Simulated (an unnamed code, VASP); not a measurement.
Two plane-wave programs on SnO

```
Sn O
1.0
     3.82017    0.00000    0.00000
     0.00000    3.82017    0.00000
     0.00000    0.00000   22.22607
Sn O
4 4
Direct
  0.50000 0.00000 0.20246
  0.00000 0.50000 0.30878
  0.12500 0.62500 0.50225
  0.62500 0.12500 0.60857
  0.00000 0.00000 0.25562
  0.50000 0.50000 0.25562
  0.62500 0.62500 0.55541
  0.12500 0.12500 0.55541
```

Alike in both runs: task single point; functional PBE; dispersion D3(BJ); k mesh 7 × 7 × 1; occupations gaussian, width 0.05 eV; no spin polarisation.

```csv
,VASP,unnamed code
version,VASP 6.6.1,unnamed code
potentials or method,"VASP PAW PBE potentials, release 64 (Sn_d, O)","scalar-relativistic, plane waves, PAW"
plane-wave cutoff (eV),520,420
valence electrons in the cell,80,80
```

VASP gave:

```
gap on the k mesh at the Fermi level (eV) : 2.53
least direct gap on the mesh (eV)         : 2.57
rms of the force components (eV/Å)        : 0.034
```

Problem. What did the unnamed code give for the same quantities?

Solution. gap on the k mesh at the Fermi level (eV): 2.54; least direct gap on the mesh (eV): 2.62; rms of the force components (eV/Å): 0.011.

How long it took:

- unnamed code: 29 s of wall time on 2 threads of an Arm Neoverse N1, started by `dft run input.yaml --threads 2 --pin off --max-ram 6144MiB --backend cpu --events-out ev --progress --plain --runs-dir out`.

Each time is that of a single run on a shared host, so it is rough. A time includes anything else that the run computed. The unnamed code was a development build.
